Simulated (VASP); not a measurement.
# AlCl (Fm-3m) in VASP: a series of runs

AlCl is run at these levels: HSE06, PBE-based screened hybrid with 25 % exact exchange, B3LYP; tasks: single point.

Everything below comes from runs of VASP 6.6.1. Logs are shortened: lines on timing, memory, paths and dates and some standing lists are left out, and cuts for length are marked.

## Step 1: The cell of the first run

It takes space group Fm-3m (No. 225, cubic). The conventional cell has a = 5.697 Å, b = 5.697 Å, c = 5.697 Å, α = 90.00°, β = 90.00°, γ = 90.00°. Al (site symmetry m-3m) has 6 Cl at 2.85 Å within 3.8 Å. Within 3.8 Å of Cl (site symmetry m-3m) lie 6 Al at 2.85 Å.

## Step 2: Single point, HSE06

The input, POSCAR:

```
AlCl
1.0
    0.0000000000      2.8486347600      2.8486347600
    2.8486347600      0.0000000000      2.8486347600
    2.8486347600      2.8486347600      0.0000000000
Al Cl
1 1
Direct
    0.5000000000      0.5000000000      0.5000000000
    0.0000000000      0.0000000000      0.0000000000
```

The input, INCAR.step1:

```
PREC = Accurate
ENCUT = 400
EDIFF = 1E-5
ISMEAR = -1
SIGMA = 0.05
LREAL = False
LASPH = True
NELM = 120
ALGO = Normal
ISIF = 2
LWAVE = True
LCHARG = False
GGA = PE
NBANDS = 12
GGA_COMPAT = False
```

The input, INCAR.step2:

```
PREC = Accurate
ENCUT = 400
EDIFF = 1E-6
ISMEAR = -1
SIGMA = 0.05
LREAL = False
LASPH = True
NELM = 120
ALGO = Normal
ISIF = 2
LWAVE = False
LCHARG = False
GGA = PE
LHFCALC = True
HFSCREEN = 0.2079
PRECFOCK = Normal
ISTART = 1
NBANDS = 12
GGA_COMPAT = False
```

The input, KPOINTS:

```
regular mesh
0
Gamma
  4 4 4
```

Potentials or basis: VASP PAW PBE potentials, release 64 (Al, Cl).

Command:

```console
$ cat potpaw_PBE.64/Al/POTCAR potpaw_PBE.64/Cl/POTCAR > POTCAR
$ cp INCAR.step1 INCAR
$ mpirun -np 1 vasp_std > vasp.out
$ cp INCAR.step2 INCAR
$ mpirun -np 1 vasp_std > vasp.out
```

OUTCAR:

```text
PREC = Accurate
   ENCUT = 400
   EDIFF = 1E-6
   ISMEAR = -1
   LREAL = False
   LASPH = True
   NELM = 120
   ISIF = 2
   GGA = PE
   LHFCALC = True
   HFSCREEN = 0.2079
   PRECFOCK = Normal
   ISTART = 1

 ion  position               nearest neighbor table
   1  0.500  0.500  0.500-   2 2.85   2 2.85   2 2.85   2 2.85   2 2.85   2 2.85
   2  0.000  0.000  0.000-   1 2.85   1 2.85   1 2.85   1 2.85   1 2.85   1 2.85

  LATTYP: Found a face centered cubic cell.
 ALAT       =     5.6972695200

  Lattice vectors:

 A1 = (   0.0000000000,   2.8486347600,   2.8486347600)
 A2 = (   2.8486347600,   0.0000000000,   2.8486347600)
 A3 = (   2.8486347600,   2.8486347600,   0.0000000000)

Analysis of symmetry for initial positions (statically):
=====================================================================
 Subroutine PRICEL returns:
 Original cell was already a primitive cell.

 Routine SETGRP: Setting up the symmetry group for a
 face centered cubic supercell.

 Subroutine GETGRP returns: Found 48 space group operations
 (whereof 48 operations were pure point group operations)
 out of a pool of 48 trial point group operations.

The static configuration has the point symmetry O_h .

Analysis of symmetry for dynamics (positions and initial velocities):
=====================================================================
 Subroutine PRICEL returns:
 Original cell was already a primitive cell.

 Routine SETGRP: Setting up the symmetry group for a
 face centered cubic supercell.

 Subroutine GETGRP returns: Found 48 space group operations
 (whereof 48 operations were pure point group operations)
 out of a pool of 48 trial point group operations.

The dynamic configuration has the point symmetry O_h .

 Subroutine INISYM returns: Found 48 space group operations
 (whereof 48 operations are pure point group operations),
 and found     1 'primitive' translations

----------------------------------------------------------------------------------------

                                     Primitive cell

  volume of cell :      46.2317

  direct lattice vectors                    reciprocal lattice vectors
     0.000000000  2.848634760  2.848634760    -0.175522677  0.175522677  0.175522677
     2.848634760  0.000000000  2.848634760     0.175522677 -0.175522677  0.175522677
     2.848634760  2.848634760  0.000000000     0.175522677  0.175522677 -0.175522677

  length of vectors
     4.028577912  4.028577912  4.028577912     0.304014195  0.304014195  0.304014195

  position of ions in fractional coordinates (direct lattice)
     0.500000000  0.500000000  0.500000000
     0.000000000  0.000000000  0.000000000

  ion indices of the primitive-cell ions
   primitive index   ion index
                 1           1
                 2           2

----------------------------------------------------------------------------------------

 KPOINTS: regular mesh

Automatic generation of k-mesh.
 Grid dimensions read from file:
 generate k-points for:    4    4    4

 Generating k-lattice:

  Cartesian coordinates                     Fractional coordinates (reciprocal lattice)
    -0.043880669  0.043880669  0.043880669     0.250000000  0.000000000  0.000000000
     0.043880669 -0.043880669  0.043880669     0.000000000  0.250000000  0.000000000
     0.043880669  0.043880669 -0.043880669     0.000000000  0.000000000  0.250000000

  Length of vectors
     0.076003549  0.076003549  0.076003549

  Shift w.r.t. Gamma in fractional coordinates (k-lattice)
     0.000000000  0.000000000  0.000000000

 Subroutine IBZKPT returns following result:
 ===========================================

 Found      8 irreducible k-points:

 Following reciprocal coordinates:
            Coordinates               Weight
  0.000000  0.000000  0.000000      1.000000
  0.250000  0.000000  0.000000      8.000000
  0.500000  0.000000  0.000000      4.000000
  0.250000  0.250000  0.000000      6.000000
  0.500000  0.250000  0.000000     24.000000
 -0.250000  0.250000  0.000000     12.000000
  0.500000  0.500000  0.000000      3.000000
 -0.250000  0.500000  0.250000      6.000000
   k-points           NKPTS =      8   k-points in BZ     NKDIM =     64   number of bands    NBANDS=     12
   number of dos      NEDOS =    301   number of ions     NIONS =      2
   total plane-waves  NPLWV =  21952
   dimension x,y,z NGX =    28 NGY =   28 NGZ =   28
   dimension x,y,z NGXF=    56 NGYF=   56 NGZF=   56
   ions per type =               1   1
   NGX,Y,Z   is equivalent  to a cutoff of  11.55, 11.55, 11.55 a.u.
   NGXF,Y,Z  is equivalent  to a cutoff of  23.11, 23.11, 23.11 a.u.
 SYSTEM =  unknown system
   PREC   = accura    normal or accurate (medium, high low for compatibility)
   ISTART =      1    job   : 0-new  1-cont  2-samecut
   ICHARG =      0    charge: 1-file 2-atom 10-const
   ISPIN  =      1    spin polarized calculation?
   LNONCOLLINEAR =      F non collinear calculations
   LSORBIT =      F    spin-orbit coupling
   LASPH  =      T    aspherical Exc in radial PAW
   ENCUT  =  400.0 eV  29.40 Ry    5.42 a.u.   6.57  6.57  6.57*2*pi/ulx,y,z
   NELM   =    120;   NELMIN=  2; NELMDL=  0     # of ELM steps
   EDIFF  = 0.1E-05   stopping-criterion for ELM
   LREAL  =      F    real-space projection
   EDIFFG = 0.1E-04   stopping-criterion for IOM
   NSW    =      0    number of steps for IOM
   IBRION =     -1    ionic relax: 0-MD 1-quasi-New 2-CG
   NFREE  =      0    steps in history (QN), initial steepest desc. (CG)
   ISIF   =      2    stress and relaxation
   ISYM   =      3    0-nonsym 1-usesym 2-fastsym
   POTIM  = 0.5000    time-step for ionic-motion
   TEBEG  =    0.0;   TEEND  =   0.0 temperature during run
   PSTRESS=    0.0 pullay stress
   NELECT =      10.0000    total number of electrons
   NUPDOWN=      -1.0000    fix difference up-down
   EMIN   =  10.00;   EMAX   =-10.00  energy-range for DOS
   EFERMI =   0.00;   METHOD = LEGACY
   ISMEAR =    -1;   SIGMA  =   0.05  broadening in eV -4-tet -1-fermi 0-gaus
   EFERMI_NEDOS =   21; number of points for ismear=-14 and -15
   IALGO  =     38    algorithm
   IMIX   =      1    mixing-type and parameters
     AMIX     =   0.40;   BMIX     =  1.00
     AMIX_MAG =   1.60;   BMIX_MAG =  1.00
  volume/ion in A,a.u.               =      23.12       155.99
  Fermi-wavevector in a.u.,A,eV,Ry     =   0.982716  1.857064 13.139567  0.965731
  Thomas-Fermi vector in A             =   2.113820
   LORBIT       =      0    0 simple, 1 ext, 2 COOP (PROOUT), +10 PAW based schemes
   GGA     = PE    functional components
   LHFCALC =     T    Hartree Fock is set to
   PRECFOCK=normal    Normal, Fast or Accurate (Low or Medium for compatibility)
   ENCUT4O =  -1.0   cutoff for four orbital integrals eV
   NKREDX  =     1    reduce k-point grid by
   NKREDY  =     1    reduce k-point grid by
   NKREDZ  =     1    reduce k-point grid by
   AEXX    =    0.2500 exact exchange contribution
   HFSCREEN=    0.2079 screening length (either q_TF or 0.3 A-1)
   HFSCREENC=   0.2079 screening length for correlation (either q_TF or 0.3 A-1)
   ENCUTFOCK=  -1.0 apply spherical cutoff to Coloumb kernel
   IVDW    =     0    specifies the selected vdW correction
   LEPSILON=     F    determine dielectric tensor
   LRPA    =     F    only Hartree local field effects (RPA)
 non-spin polarized calculation
  energy-cutoff  :      400.00
  volume of cell :       46.23
 maximum number of plane-waves:       869
 NGX is ok and might be reduce to    28

 number of electron      10.0000000 magnetization

 number of electron       9.9999999 magnetization

 Free energy of the ion-electron system (eV)
  ---------------------------------------------------
  ext. energy  EPLUGINS =         0.00000000
  ---------------------------------------------------
  free energy    TOTEN  =        -7.02117722 eV

  energy without entropy =       -7.01591688  energy(sigma->0) =       -7.01854705

 E-fermi :   5.2739     XC(G=0):  -7.4242

 val. band max:        5.1867380020   @ k =   0.5000   0.0000   0.0000
 cond. band min:       5.3610495479   @ k =   0.5000   0.0000   0.0000
 fundamental gap:      0.1743115459
 Fermi energy:         5.2738937745

 k-point     1 :       0.0000    0.0000    0.0000
  band No.  band energies     occupation
      1     -14.4399      2.00000
      2      -0.6230      2.00000
      3      -0.6230      2.00000
      4      -0.6230      2.00000
      5       0.2952      2.00000
      6      10.9102      0.00000
      7      10.9102      0.00000
      8      10.9102      0.00000
      9      11.1297      0.00000
     10      11.1297      0.00000
     11      11.1297      0.00000
     12      12.7996      0.00000

 k-point     2 :       0.2500    0.0000    0.0000
  band No.  band energies     occupation
      1     -14.2344      2.00000
      2      -2.8235      2.00000
      3      -0.7194      2.00000
      4      -0.7194      2.00000
      5       2.8061      2.00000
      6       7.9266      0.00000
      7       8.7877      0.00000
      8       8.7877      0.00000
      9      11.8058      0.00000
     10      12.4793      0.00000
     11      12.4793      0.00000
     12      16.4558      0.00000

 k-point     3 :       0.5000    0.0000    0.0000
  band No.  band energies     occupation
      1     -14.0103      2.00000
      2      -3.9289      2.00000
      3      -0.8072      2.00000
      4      -0.8072      2.00000
      5       5.1867      1.70216
      6       5.3610      0.29784
      7       7.7762      0.00000
      8       7.7762      0.00000
      9      12.8509      0.00000
     10      16.0369      0.00000
     11      16.0369      0.00000
     12      16.4856      0.00000

 k-point     4 :       0.2500    0.2500    0.0000
  band No.  band energies     occupation
      1     -14.1723      2.00000
      2      -2.5839      2.00000
      3      -1.0913      2.00000
      4      -1.0913      2.00000
      5       2.5803      2.00000
      6       7.4089      0.00000
      7       8.9580      0.00000
      8      10.2176      0.00000
      9      10.2176      0.00000
     10      13.6368      0.00000
     11      14.9977      0.00000
     12      14.9977      0.00000

 k-point     5 :       0.5000    0.2500    0.0000
  band No.  band energies     occupation
      1     -13.9552      2.00000
      2      -3.2534      2.00000
      3      -1.7162      2.00000
      4      -1.1831      2.00000
      5       2.9981      2.00000
      6       7.2620      0.00000
      7       8.7548      0.00000
      8       9.0577      0.00000
      9      11.1959      0.00000
     10      15.7136      0.00000
     11      16.3995      0.00000
     12      16.8134      0.00000

 k-point     6 :      -0.2500    0.2500    0.0000
  band No.  band energies     occupation
      1     -14.0226      2.00000
      2      -3.2675      2.00000
      3      -1.7482      2.00000
      4      -0.8244      2.00000
      5       4.0858      2.00000
      6       6.3139      0.00000
      7       8.1759      0.00000
      8       8.7357      0.00000
      9      13.1694      0.00000
     10      13.9277      0.00000
     11      14.6110      0.00000
     12      15.7637      0.00000

 k-point     7 :       0.5000    0.5000    0.0000
  band No.  band energies     occupation
      1     -13.8966      2.00000
      2      -2.9228      2.00000
      3      -1.5076      2.00000
      4      -1.5076      2.00000
      5       1.0355      2.00000
      6       7.9020      0.00000
      7       9.5888      0.00000
      8      10.7585      0.00000
      9      10.7585      0.00000
     10      14.8563      0.00000
     11      15.9954      0.00000
     12      18.0523      0.00000

 k-point     8 :      -0.2500    0.5000    0.2500
  band No.  band energies     occupation
      1     -13.8872      2.00000
      2      -2.2957      2.00000
      3      -2.2957      2.00000
      4      -2.2333      2.00000
      5       2.9698      2.00000
      6       7.7538      0.00000
      7       8.8577      0.00000
      8       8.8577      0.00000
      9      13.1214      0.00000
     10      13.1214      0.00000
     11      15.6243      0.00000
     12      18.2673      0.00000

------------------------ aborting loop because EDIFF is reached ----------------------------------------

  FORCE on cell =-STRESS in cart. coord.  units (eV):
  Direction    XX          YY          ZZ          XY          YZ          ZX
  --------------------------------------------------------------------------------------
  -------------------------------------------------------------------------------------
  Total        1.3869495      1.3869495      1.3869495     -0.0000000      0.0000000     -0.0000000
  in kB       48.0652205     48.0652205     48.0652205     -0.0000000      0.0000000     -0.0000000
  external PRESSURE =      48.0652205 kB  Pullay stress =       0.0000000 kB

 VOLUME and BASIS-vectors are now :
 -----------------------------------------------------------------------------
  energy-cutoff  :      400.00
  volume of cell :       46.23
      direct lattice vectors                 reciprocal lattice vectors
     0.000000000  2.848634760  2.848634760    -0.175522677  0.175522677  0.175522677
     2.848634760  0.000000000  2.848634760     0.175522677 -0.175522677  0.175522677
     2.848634760  2.848634760  0.000000000     0.175522677  0.175522677 -0.175522677

 POSITION                                       TOTAL-FORCE (eV/Angst)
 -----------------------------------------------------------------------------------
      2.84863      2.84863      2.84863         0.000000      0.000000      0.000000
      0.00000      0.00000      0.00000         0.000000      0.000000     -0.000000
 -----------------------------------------------------------------------------------
    total drift:                               -0.000340     -0.000417     -0.000404

  FREE ENERGIE OF THE ION-ELECTRON SYSTEM (eV)
  ---------------------------------------------------
  free  energy   TOTEN  =        -7.0211772189 eV

  energy  without entropy=       -7.0159168807  energy(sigma->0) =       -7.01854705
```

It took 1.9 min on 1 thread of Intel Xeon 8481C, shared host; peak memory 0.25 GiB.

What came out:

| Quantity | Value |
| --- | --- |
| Free energy | -7.0212 eV |
| Pressure | 4.8 GPa |
| Band gap on the k mesh | 0.17 eV |

Levels at points of the mesh, in eV from the valence-band top:
```csv
k point,band 1,band 2,band 3,band 4,band 5,band 6,band 7,band 8,band 9,band 10
"(0.00, 0.00, 0.00)",-19.63,-5.81,-5.81,-5.81,-4.89,5.72,5.72,5.72,5.94,5.94
"(0.50, 0.00, 0.00)",-19.20,-9.12,-5.99,-5.99,0.00,0.17,2.59,2.59,7.66,10.85
"(0.50, 0.50, 0.00)",-19.08,-8.11,-6.69,-6.69,-4.15,2.72,4.40,5.57,5.57,9.67
```

Caveat: the k points lie up to 0.48 Å⁻¹ apart; the PAW data sets were made with another functional, which shifts forces and pressure a little. A k mesh can miss the band edges.

[end of part 1 of 2]
